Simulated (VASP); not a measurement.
Here is a VASP 6.6.1 calculation.

The input INCAR:

```
PREC     = Accurate       # precision mode
ENCUT    = 520            # plane-wave cutoff, eV
EDIFF    = 1E-6           # SCF threshold, eV
ISMEAR   = 0              # smearing method
SIGMA    = 0.05           # smearing width, eV
LREAL    = Auto         
LASPH    = True           # aspherical terms in the spheres
NELM     = 60             # most SCF steps
ALGO     = Normal         # electronic algorithm
ISIF     = 2              # what is computed and relaxed
LWAVE    = False          # write WAVECAR
LCHARG   = True           # write CHGCAR
LDIPOL   = True         
IDIPOL   = 3            
DIPOL    = 0.5 0.5 0.285
GGA      = PE             # functional
IVDW     = 12             # dispersion correction
LELF     = True           # ELF
LVHAR    = True         
LVACPOTAV= True         
NBANDS   = 112            # bands
LUSENCCL = False
```

The input KPOINTS:

```
Automatic mesh
0
Gamma
  4 4 1
```

The input POSCAR:

```
C41O
1.0
    7.2946484380      0.0000000000      0.0000000000
   -3.3317658956      7.8620301879      0.0000000000
    0.0000000000      0.0000000000     23.5809581711
C O
41 1
Direct
    0.2500899670      0.1666966556      0.1696283913
    0.2500899670      0.6666966556      0.1696283913
    0.7500899670      0.1666966556      0.1696283913
    0.7500899670      0.6666966556      0.1696283913
    0.2499100331      0.3333033444      0.1696283913
    0.2499100331      0.8333033444      0.1696283913
    0.7499100330      0.3333033444      0.1696283913
    0.7499100331      0.8333033444      0.1696283913
    0.2500899670      0.4166966557      0.2218942371
    0.2500899670      0.9166966557      0.2218942371
    0.7500899670      0.4166966557      0.2218942371
    0.7500899670      0.9166966557      0.2218942371
    0.2499100331      0.0833033444      0.2218942371
    0.2499100331      0.5833033444      0.2218942371
    0.7499100331      0.0833033444      0.2218942371
    0.7499100331      0.5833033444      0.2218942371
    0.2500106166      0.1676584830      0.2741412246
    0.2500106166      0.6676584830      0.2741412246
    0.7500106166      0.1676584830      0.2741412246
    0.7500106166      0.6676584830      0.2741412246
    0.2499893834      0.3323415170      0.2741412246
    0.2499893834      0.8323415170      0.2741412246
    0.7499893834      0.3323415170      0.2741412246
    0.7499893834      0.8323415170      0.2741412246
    0.2500643137      0.4183240206      0.3266192408
    0.2500643137      0.9183240206      0.3266192408
    0.7500643137      0.4183240206      0.3266192408
    0.7500643137      0.9183240206      0.3266192408
    0.2499356863      0.0816759794      0.3266192408
    0.2499356863      0.5816759794      0.3266192408
    0.7499356863      0.0816759794      0.3266192408
    0.7499356863      0.5816759794      0.3266192408
    0.2498811848      0.1772167637      0.3744953071
    0.2498811848      0.6772167637      0.3744953071
    0.7498811848      0.1772167637      0.3744953071
    0.7498811848      0.6772167637      0.3744953071
    0.2501188152      0.3227832363      0.3744953071
    0.2501188152      0.8227832363      0.3744953071
    0.7501188152      0.3227832363      0.3744953071
    0.7501188152      0.8227832363      0.3744953071
    0.2498811848      0.3022167637      0.5504847630
    0.2498811848      0.3022167637      0.5017166005
```

Potentials or basis: VASP PAW PBE potentials, release 64 (C, O).

The run is started by

```sh
$ cat potpaw_PBE.64/C/POTCAR potpaw_PBE.64/O/POTCAR > POTCAR
$ mpirun -np 1 vasp_std > vasp.out
```

(1) Predict the dispersion energy per atom.

(2) What does it give for the band gap on the k mesh?

(3) What does it give for the largest force?

Results:

(1) -0.113 eV.

(2) 0.01 eV (least direct gap 0.03 eV).

(3) 6.697 eV/Å.

The PBE+D3(BJ) single point behind this (42 atoms in its input) took 6.7 min on one NVIDIA H100 GPU, with one MPI rank of AMD EPYC 7R13 (Zen 3). The host and GPU were shared with other jobs, which can slow a run.
